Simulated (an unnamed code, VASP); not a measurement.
# WS2: VASP beside the unnamed code

Contents of INCAR:

```
SYSTEM = WS2
PREC = Accurate ; ENCUT = 520
EDIFF = 1E-7 ; ISMEAR = -1
SIGMA = 0.08 ; LREAL = .False.
LASPH = .True. ; NELM = 80
ALGO = Normal ; ISIF = 2
LWAVE = .False. ; LCHARG = .False.
NBANDS = 20
```

File KPOINTS:

```
regular mesh
0
Gamma
  13 13 13
  0 0 0
```

Contents of POSCAR:

```
WS2
1.0
    1.4728758898      0.7955013411      6.1259704498
   -1.6851248788      0.8428713527      6.1733404613
   -0.0651008611     -1.9157225438      6.1906790889
W S
1 2
Direct
    0.0000000000      0.0000000000      0.0000000000
    0.7503000000      0.7503000000      0.7503000000
    0.5810000000      0.5810000000      0.5810000000
```

Input for the unnamed code:

```yaml
crystal:
  lattice:
    - [1.4728758898, 0.7955013411, 6.1259704498]
    - [-1.6851248788, 0.8428713527, 6.1733404613]
    - [-0.0651008611, -1.9157225438, 6.1906790889]
  atoms:
    - { symbol: W, position: [0.0, 0.0, 0.0] }
    - { symbol: S, position: [0.7503, 0.7503, 0.7503] }
    - { symbol: S, position: [0.581, 0.581, 0.581] }
kpoints:
  mp_grid: { grid: [13, 13, 13] }
  band_path:
    path:
      - [0.0, 0.0, 0.0]
      - [0.0, 0.0, -0.5]
      - [0.5, 0.5, 0.5]
      - [0.0, 0.0, 0.0]
      - [0.0, -0.5, 0.0]
      - [0.5, 0.0, 0.0]
      - [0.0, 0.0, 0.0]
      - [0.5, 0.0, 0.5]
      - [0.0, -0.5, -0.5]
    npoints: 5
scf:
  occupations: { method: fermi_dirac, width: 0.08 }
hamiltonian:
  xc: lda
  pseudopotentials: { kind: all_electron, lapw: { basis_error: 0.0005 } }
output:
  forces: true
  stress: true
  eigenvalues: true
```

Change from the starting cell: equal xy, yz and zx shear strains of -3 %.

Alike in both runs: task single point; functional LDA; k mesh 13 × 13 × 13; occupations fermi-dirac, width 0.08 eV; no spin polarisation.

|  | VASP | unnamed code |
| --- | --- | --- |
| version | VASP 6.6.1 | unnamed code |
| potentials or method | VASP PAW LDA potentials, release 64 (W_sv, S), cutoff 520 eV | all-electron LAPW, scalar-relativistic |

|  | VASP | unnamed code | unnamed code less VASP |
| --- | --- | --- | --- |
| pressure (GPa) | -2.7 | -3.1 | -0.33 |
| traceless stress, the component that is largest in VASP (GPa) | 4.93 | 4.91 | -0.018 |
| rms of the force components (eV/Å) | 0.445 | 0.448 | +0.0022 |

LDA's correlation is that of Perdew and Zunger in VASP and of Perdew and Wang (1992) in the unnamed code. Atom by atom the forces differ by 0.021 eV/Å (rms over components). The unnamed code ran all-electron here, and VASP with PAW potentials.

Neither program's run includes spin-orbit coupling.

Time and hardware:

|  | VASP | unnamed code |
| --- | --- | --- |
| wall time | not given | 11 min |
| run on | 1 core | 1 thread |
| processor | virtual AMD Turin | Intel Xeon 6975P-C (Granite Rapids) |
| launch command | `mpirun -np 1 vasp_std > vasp.out` | `dft run input.yaml --threads 1 --pin off --max-ram 6144MiB --backend cpu --events-out ev --progress --plain --runs-dir out` |

Each run was timed once on a shared host, so it is rough. A time includes anything else that the run computed. The unnamed code was a development build. These times show the scale of the cost.
